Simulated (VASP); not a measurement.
# Ho2Sb2N in VASP: a series of runs, part 2 of 2

VASP 6.6.1.

### Step 3. Single point, PBE

This run uses another cell than the first one, of 26.45 Å³/atom.

Input file INCAR:

```
ALGO     = Normal         # electronic algorithm
EDIFF    = 1E-6           # SCF threshold, eV
ENCUT    = 600            # plane-wave cutoff, eV
GGA      = PE             # functional
GGA_COMPAT= False        
ISIF     = 2              # what is computed and relaxed
ISMEAR   = 0              # smearing method
LASPH    = True           # aspherical terms in the spheres
LCHARG   = False          # write CHGCAR
LMAXMIX  = 6              # l up to which the mixer works
LREAL    = False          # projectors in reciprocal space
LWAVE    = False          # write WAVECAR
NBANDS   = 24             # bands
NELM     = 200            # most SCF steps
PREC     = Accurate       # precision mode
SIGMA    = 0.2            # smearing width, eV
```

Input file KPOINTS:

```
k-points
0
Gamma
  4 4 3
```

Input file POSCAR:

```
Ho2Sb2N
1.0
    4.5822040748      0.0000000000      0.0000000000
    0.0000000000      4.5822040748      0.0000000000
    0.0000000000      0.0000000000      6.2977155391
Ho Sb N
2 2 1
Direct
    0.5000000000      0.0000000000     -0.0118885480
    0.0000000000      0.5000000000     -0.0118885480
    0.5000000000      0.0000000000      0.4880953761
    0.0000000000      0.5000000000      0.4880953761
    0.0000000000      0.0000000000      0.9869436638
```

Potentials or basis: VASP PAW PBE potentials, release 64 (Ho_3, Sb, N), 4f in core.

Run with:

```console
$ cat potpaw_PBE.64/Ho_3/POTCAR potpaw_PBE.64/Sb/POTCAR potpaw_PBE.64/N/POTCAR > POTCAR
$ mpirun -np 1 vasp_std > vasp.out
```

OUTCAR:

```text
EDIFF = 1E-6
   ENCUT = 600
   GGA = PE
   ISIF = 2
   ISMEAR = 0
   LASPH = True
   LREAL = False
   NELM = 200
   PREC = Accurate

 ion  position               nearest neighbor table
   1  0.500  0.000  0.988-   5 2.29   5 2.29   3 3.15   3 3.15   2 3.24   2 3.24   2 3.24   2 3.24

   2  0.000  0.500  0.988-   5 2.29   5 2.29   4 3.15   4 3.15   1 3.24   1 3.24   1 3.24   1 3.24

   3  0.500  0.000  0.488-   1 3.15   1 3.15   4 3.24   4 3.24   4 3.24   4 3.24
   4  0.000  0.500  0.488-   2 3.15   2 3.15   3 3.24   3 3.24   3 3.24   3 3.24
   5  0.000  0.000  0.987-   1 2.29   2 2.29   2 2.29   1 2.29

  LATTYP: Found a simple tetragonal cell.
 ALAT       =     4.5822040748
 C/A-ratio  =     1.3743856529

  Lattice vectors:

 A1 = (   4.5822040748,   0.0000000000,   0.0000000000)
 A2 = (   0.0000000000,   4.5822040748,   0.0000000000)
 A3 = (   0.0000000000,   0.0000000000,   6.2977155391)

Analysis of symmetry for initial positions (statically):
=====================================================================
 Subroutine PRICEL returns:
 Original cell was already a primitive cell.

 Routine SETGRP: Setting up the symmetry group for a
 simple tetragonal supercell.

 Subroutine GETGRP returns: Found  8 space group operations
 (whereof  8 operations were pure point group operations)
 out of a pool of 16 trial point group operations.

The static configuration has the point symmetry C_4v.

Analysis of symmetry for dynamics (positions and initial velocities):
=====================================================================
 Subroutine PRICEL returns:
 Original cell was already a primitive cell.

 Routine SETGRP: Setting up the symmetry group for a
 simple tetragonal supercell.

 Subroutine GETGRP returns: Found  8 space group operations
 (whereof  8 operations were pure point group operations)
 out of a pool of 16 trial point group operations.

The dynamic configuration has the point symmetry C_4v.

 Subroutine INISYM returns: Found  8 space group operations
 (whereof  8 operations are pure point group operations),
 and found     1 'primitive' translations

----------------------------------------------------------------------------------------

                                     Primitive cell

  volume of cell :     132.2306

  direct lattice vectors                    reciprocal lattice vectors
     4.582204075  0.000000000  0.000000000     0.218235588  0.000000000  0.000000000
     0.000000000  4.582204075  0.000000000     0.000000000  0.218235588  0.000000000
     0.000000000  0.000000000  6.297715539     0.000000000  0.000000000  0.158787737

  length of vectors
     4.582204075  4.582204075  6.297715539     0.218235588  0.218235588  0.158787737

  position of ions in fractional coordinates (direct lattice)
     0.500000000  0.000000000  0.988111452
     0.000000000  0.500000000  0.988111452
     0.500000000  0.000000000  0.488095376
     0.000000000  0.500000000  0.488095376
     0.000000000  0.000000000  0.986943664

  ion indices of the primitive-cell ions
   primitive index   ion index
                 1           1
                 2           2
                 3           3
                 4           4
                 5           5

[... 33 lines left out ...]
  0.500000  0.500000  0.000000      1.000000
  0.000000  0.000000  0.333333      2.000000
  0.250000  0.000000  0.333333      8.000000
  0.500000  0.000000  0.333333      4.000000
  0.250000  0.250000  0.333333      8.000000
  0.500000  0.250000  0.333333      8.000000
  0.500000  0.500000  0.333333      2.000000
   k-points           NKPTS =     12   k-points in BZ     NKDIM =     12   number of bands    NBANDS=     24
   number of dos      NEDOS =    301   number of ions     NIONS =      5
   total plane-waves  NPLWV =  80000
   dimension x,y,z NGX =    40 NGY =   40 NGZ =   50
   dimension x,y,z NGXF=    80 NGYF=   80 NGZF=  100
   ions per type =               2   2   1
   NGX,Y,Z   is equivalent  to a cutoff of  14.51, 14.51, 13.20 a.u.
   NGXF,Y,Z  is equivalent  to a cutoff of  29.02, 29.02, 26.40 a.u.
 SYSTEM =  unknown system
   PREC   = accura    normal or accurate (medium, high low for compatibility)
   ISTART =      0    job   : 0-new  1-cont  2-samecut
   ICHARG =      2    charge: 1-file 2-atom 10-const
   ISPIN  =      1    spin polarized calculation?
   LNONCOLLINEAR =      F non collinear calculations
   LSORBIT =      F    spin-orbit coupling
   LASPH  =      T    aspherical Exc in radial PAW
   ENCUT  =  600.0 eV  44.10 Ry    6.64 a.u.   9.15  9.15 12.58*2*pi/ulx,y,z
   NELM   =    200;   NELMIN=  2; NELMDL= -5     # of ELM steps
   EDIFF  = 0.1E-05   stopping-criterion for ELM
   LREAL  =      F    real-space projection
   EDIFFG = 0.1E-04   stopping-criterion for IOM
   NSW    =      0    number of steps for IOM
   IBRION =     -1    ionic relax: 0-MD 1-quasi-New 2-CG
   NFREE  =      0    steps in history (QN), initial steepest desc. (CG)
   ISIF   =      2    stress and relaxation
   ISYM   =      2    0-nonsym 1-usesym 2-fastsym
   POTIM  = 0.5000    time-step for ionic-motion
   TEBEG  =    0.0;   TEEND  =   0.0 temperature during run
   PSTRESS=    0.0 pullay stress
   NELECT =      33.0000    total number of electrons
   NUPDOWN=      -1.0000    fix difference up-down
   EMIN   =  10.00;   EMAX   =-10.00  energy-range for DOS
   EFERMI =   0.00;   METHOD = LEGACY
   ISMEAR =     0;   SIGMA  =   0.20  broadening in eV -4-tet -1-fermi 0-gaus
   EFERMI_NEDOS =   21; number of points for ismear=-14 and -15
   IALGO  =     38    algorithm
   IMIX   =      4    mixing-type and parameters
     AMIX     =   0.40;   BMIX     =  1.00
     AMIX_MAG =   1.60;   BMIX_MAG =  1.00
  volume/ion in A,a.u.               =      26.45       178.47
  Fermi-wavevector in a.u.,A,eV,Ry     =   1.030708  1.947755 14.454263  1.062358
  Thomas-Fermi vector in A             =   2.164819
   LORBIT       =      0    0 simple, 1 ext, 2 COOP (PROOUT), +10 PAW based schemes
   GGA     = PE    functional components
   LHFCALC =     F    Hartree Fock is set to
   AEXX    =    0.0000 exact exchange contribution
   IVDW    =     0    specifies the selected vdW correction
   LEPSILON=     F    determine dielectric tensor
   LRPA    =     F    only Hartree local field effects (RPA)
 non-spin polarized calculation
 Gauss-broadening in eV      SIGMA  =   0.20
  energy-cutoff  :      600.00
  volume of cell :      132.23
 maximum number of plane-waves:      4432
 NGX is ok and might be reduce to    40
   NGX = 19   NGY = 19   NGZ = 25

 number of electron      33.0000002 magnetization

 Free energy of the ion-electron system (eV)
  ---------------------------------------------------
  ext. energy  EPLUGINS =         0.00000000
  ---------------------------------------------------
  free energy    TOTEN  =       -27.63756034 eV

  energy without entropy =      -27.60805067  energy(sigma->0) =      -27.62280550

 E-fermi :   4.2620     XC(G=0):  -9.6604

 val. band max:        4.1811091103   @ k =   0.2500   0.2500   0.0000
 cond. band min:       4.3661242747   @ k =   0.5000   0.0000   0.0000
 fundamental gap:      0.1850151644
 Fermi energy:         4.2619564372

 k-point     1 :       0.0000    0.0000    0.0000
  band No.  band energies     occupation
      1     -19.6696      2.00000
      2     -19.6696      2.00000
      3     -19.3913      2.00000
      4     -19.2226      2.00000
      5     -18.9204      2.00000
      6     -18.9204      2.00000
[... 313 lines left out ...]
     23       8.9475      0.00000
     24       9.9660      0.00000

------------------------ aborting loop because EDIFF is reached ----------------------------------------

  FORCE on cell =-STRESS in cart. coord.  units (eV):
  Direction    XX          YY          ZZ          XY          YZ          ZX
  --------------------------------------------------------------------------------------
  -------------------------------------------------------------------------------------
  Total        0.0211527      0.0211527      0.0678854      0.0000000      0.0000000      0.0000000
  in kB        0.2562977      0.2562977      0.8225367      0.0000000      0.0000000      0.0000000
  external PRESSURE =       0.4450440 kB  Pullay stress =       0.0000000 kB

 VOLUME and BASIS-vectors are now :
 -----------------------------------------------------------------------------
  energy-cutoff  :      600.00
  volume of cell :      132.23
      direct lattice vectors                 reciprocal lattice vectors
     4.582204075  0.000000000  0.000000000     0.218235588  0.000000000  0.000000000
     0.000000000  4.582204075  0.000000000     0.000000000  0.218235588  0.000000000
     0.000000000  0.000000000  6.297715539     0.000000000  0.000000000  0.158787737

 POSITION                                       TOTAL-FORCE (eV/Angst)
 -----------------------------------------------------------------------------------
      2.29110      0.00000      6.22284        -0.000000      0.000000     -0.003079
      0.00000      2.29110      6.22284        -0.000000     -0.000000     -0.003079
      2.29110      0.00000      3.07389        -0.000000      0.000000     -0.002928
      0.00000      2.29110      3.07389        -0.000000      0.000000     -0.002928
      0.00000      0.00000      6.21549         0.000000      0.000000      0.012013
 -----------------------------------------------------------------------------------
    total drift:                               -0.000000     -0.000000     -0.000055

  FREE ENERGIE OF THE ION-ELECTRON SYSTEM (eV)
  ---------------------------------------------------
  free  energy   TOTEN  =       -27.6375603419 eV

  energy  without entropy=      -27.6080506651  energy(sigma->0) =      -27.62280550
```

Wall time 56 s (1 thread of Intel Xeon Platinum 8488C (Sapphire Rapids), shared host); peak memory 0.28 GiB.

What came out:

- Free energy: -27.6376 eV
- Pressure: 0.0 GPa
- Largest force: 0.012 eV/Å
- Band gap on the k mesh: zero (an odd number of electrons rules out a gap without spin polarisation)

Forces on the atoms (eV/Å):
```
Ho   0.000  0.000 -0.003
Ho   0.000  0.000 -0.003
Sb   0.000  0.000 -0.003
Sb   0.000  0.000 -0.003
N    0.000  0.000  0.012
```

Caveat: spin-orbit coupling is left out, which moves the levels of the heavy elements; the 4f electrons are frozen in the core, so they carry no moment and show no levels; the run has no spin polarisation. Spin polarisation is off, so any magnetic state and its effect on volume and gap are missing.

### Step 4. Relaxation of cell and atoms, PBE

This run uses another cell than the first one, of 28.93 Å³/atom.

Input file INCAR:

```
SYSTEM = Ho2Sb2N
PREC = Accurate
ENCUT = 600
EDIFF = 1E-7
ISMEAR = 0
SIGMA = 0.2
LREAL = .False.
LASPH = .True.
NELM = 200
ALGO = Normal
ISIF = 3
LWAVE = .False.
LCHARG = .False.
GGA = PE
IBRION = 2
NSW = 36
EDIFFG = -0.08
GGA_COMPAT = .False.
NELMIN = 4
LMAXMIX = 6
```

Input file KPOINTS:

```
Automatic mesh
0
Gamma
  3 3 3
  0 0 0
```

Input file POSCAR:

```
Ho2Sb2N
1.0
    4.9782899300      0.0000000000      0.0000000000
    0.0000000000      4.9782899300      0.0000000000
    0.0000000000      0.0000000000      5.8360640800
Ho Sb N
2 2 1
Direct
    0.0000000000      0.5000000000      0.0000000000
    0.5000000000      0.0000000000      0.0000000000
    0.5000000000      0.5000000000      0.0000000000
    0.0000000000      0.0000000000      0.5000000000
    0.5000000000      0.5000000000      0.5000000000
```

Run with:

```console
$ cat potpaw_PBE.64/Ho_3/POTCAR potpaw_PBE.64/Sb/POTCAR potpaw_PBE.64/N/POTCAR > POTCAR
$ mpirun -np 1 vasp_std > vasp.out
```

It took 4.3 min on 1 thread of Intel Xeon Platinum 8488C (Sapphire Rapids), shared host; peak memory 0.28 GiB.

The run converged. Its results:

- Free energy: -24.5633 eV
- Relaxed volume: 27.65 Å³/atom
- Relaxed cell: a = 5.757 Å, b = 5.757 Å, c = 4.172 Å, α = 90.00°, β = 90.00°, γ = 90.00°
- Space group after relaxing (to 0.1 Å): P4/mmm (No. 123)
- Energy gained by relaxing: 1495.4 meV/atom
- Ionic steps: 9
- Pressure after relaxing: -0.1 GPa
- Band gap on the k mesh: zero (an odd number of electrons rules out a gap without spin polarisation)

Stress tensor (GPa, compression positive):
```
-0.10  0.00  0.00
 0.00 -0.10  0.00
 0.00  0.00 -0.20
```

The path:
```
step  energy change (eV)  largest force (eV/Å)  pressure (GPa)  volume (Å³)
   1              0.0000                0.0000           12.47       144.64
   2             -5.0154                0.0000           -9.86       188.40
   3             -5.0106                0.0000           -8.61       181.41
   4             -7.2563                0.0000           -2.82       146.86
   5             -7.2670                0.0000           -3.51       148.48
   6             -7.4731                0.0000            0.78       136.29
   7             -7.4756                0.0000            0.29       137.38
   8             -7.4755                0.0000            0.20       137.59
   9             -7.4769                0.0000           -0.13       138.25
```

Final structure:
```
CELL_PARAMETERS angstrom
5.75667 0.00000 0.00000
0.00000 5.75667 0.00000
0.00000 0.00000 4.17182
ATOMIC_POSITIONS crystal
Ho 0.00000 0.50000 0.00000
Ho 0.50000 0.00000 0.00000
Sb 0.50000 0.50000 0.00000
Sb 0.00000 0.00000 0.50000
N 0.50000 0.50000 0.50000
```

Levels at points of the mesh, in eV from the Fermi level:
```
           k point  band 12  band 13  band 14  band 15  band 16  band 17  band 18  band 19  band 20
(0.00, 0.00, 0.00)    -3.36    -0.69    -0.69    -0.21    -0.19     0.13     0.66     1.46     1.96
```

Caveat: the k points lie up to 0.50 Å⁻¹ apart in the final cell, too coarse for converged energies and pressures of a metal; a cell axis changed by over 15 % at a fixed basis, so the end point is rough; spin-orbit coupling is left out, which moves the levels of the heavy elements; the 4f electrons are frozen in the core, so they carry no moment and show no levels; the run has no spin polarisation.

### Step 5. Single point, PBE

This run uses another cell than the first one, of 37.24 Å³/atom.

Input file INCAR:

```
SYSTEM = Ho2Sb2N
PREC = Accurate
ENCUT = 600
EDIFF = 1E-6
ISMEAR = 0
SIGMA = 0.2
LREAL = .False.
LASPH = .True.
NELM = 200
ALGO = Normal
ISIF = 2
LWAVE = .False.
LCHARG = .False.
GGA = PE
NBANDS = 24
GGA_COMPAT = .False.
LMAXMIX = 6
```

Input file KPOINTS:

```
Automatic mesh
0
Gamma
  4 4 2
  0 0 0
```

Input file POSCAR:

```
Ho2Sb2N
1.0
    4.4473077755      0.0000000000      0.0000000000
    0.0000000000      4.4473077755      0.0000000000
    0.0000000000      0.0000000000      9.4136451139
Ho Sb N
2 2 1
Direct
    0.5000000000      0.5000000000      0.5000000000
    0.0000000000      0.0000000000      0.5000000000
    0.0000000000      0.0000000000      0.7970389841
    0.0000000000      0.0000000000      0.2029610159
    0.0000000000      0.0000000000      0.0000000000
```

Run with:

```console
$ cat potpaw_PBE.64/Ho_3/POTCAR potpaw_PBE.64/Sb/POTCAR potpaw_PBE.64/N/POTCAR > POTCAR
$ mpirun -np 1 vasp_std > vasp.out
```

It took 87 s on 1 thread of Intel Xeon Platinum 8488C (Sapphire Rapids), shared host; peak memory 0.35 GiB.

Results (log left out):

```
Free energy            : -21.4104 eV
Pressure               : 0.3 GPa
Largest force          : 0.216 eV/Å
Band gap on the k mesh : zero (an odd number of electrons rules out a gap without spin polarisation)
```

Forces in eV/Å, atoms in the order of the input:
```
Ho   0.000  0.000  0.000
Ho   0.000  0.000  0.000
Sb   0.000  0.000 -0.216
Sb   0.000  0.000  0.216
N    0.000  0.000  0.000
```

Stress tensor (GPa, compression positive):
```
0.10 0.00 0.00
0.00 0.10 0.00
0.00 0.00 0.79
```

Levels at points of the mesh, in eV from the Fermi level:
| k point | band 13 | band 14 | band 15 | band 16 | band 17 | band 18 | band 19 | band 20 |
| --- | --- | --- | --- | --- | --- | --- | --- | --- |
| (0.00, 0.00, 0.00) | -2.87 | -1.52 | -0.68 | -0.68 | -0.33 | 0.65 | 1.50 | 1.50 |
| (0.50, 0.00, 0.00) | -2.29 | -1.53 | -0.55 | -0.12 | 0.74 | 1.13 | 1.23 | 1.47 |
| (0.50, 0.50, 0.00) | -2.23 | -2.23 | -0.80 | -0.55 | -0.18 | -0.18 | 1.33 | 1.33 |
| (0.00, 0.00, 0.50) | -2.67 | -1.52 | -0.33 | 0.06 | 0.06 | 0.18 | 0.18 | 1.63 |
| (0.50, 0.00, 0.50) | -2.53 | -0.92 | -0.29 | 0.13 | 0.30 | 0.82 | 0.99 | 2.11 |
| (0.50, 0.50, 0.50) | -1.56 | -1.56 | -1.19 | -1.19 | -0.80 | -0.40 | 1.53 | 2.25 |

Caveat: spin-orbit coupling is left out, which moves the levels of the heavy elements; the 4f electrons are frozen in the core, so they carry no moment and show no levels; the run has no spin polarisation. With open d or f shells a metallic result of PBE can be an artefact of self-interaction; +U or a hybrid may open a gap.

### Step 6. Summary

```csv
task,cell,k mesh,gap on the mesh (eV),pressure (GPa),largest force (eV/Å)
single point,"a = 5.764, b = 5.764, c = 4.146 Å, 5 atoms, atomic positions A",3 × 3 × 3,none,0.2,-
single point,"a = 4.582, b = 4.582, c = 6.298 Å, 5 atoms, atomic positions B",4 × 4 × 3,none,0.0,0.01
relaxation of cell and atoms,"relaxed from a = 4.978, b = 4.978, c = 5.836 Å, 5 atoms, atomic positions A",3 × 3 × 3,none,-0.1,-
single point,"a = 4.447, b = 4.447, c = 9.414 Å, 5 atoms, atomic positions C",4 × 4 × 2,none,0.3,0.22
```

Alike in all rows: level PBE; potentials or basis VASP PAW PBE potentials, release 64 (Ho_3, Sb, N), 4f in core; no spin polarisation; cutoff (eV) 600; smearing gaussian 0.2 eV.

Caveats: some runs use coarse meshes; spin-orbit coupling is left out, which moves the levels of the heavy elements; the 4f electrons are frozen in the core, so they carry no moment and show no levels; the run has no spin polarisation; a cell axis changed by over 15 % at a fixed basis, so the end point is rough (at least some runs).

Total energies depend on the potentials used, so only differences within one code and one set of settings carry meaning.

The gap in the log of VASP goes by the Fermi energy; the results here count the filled bands.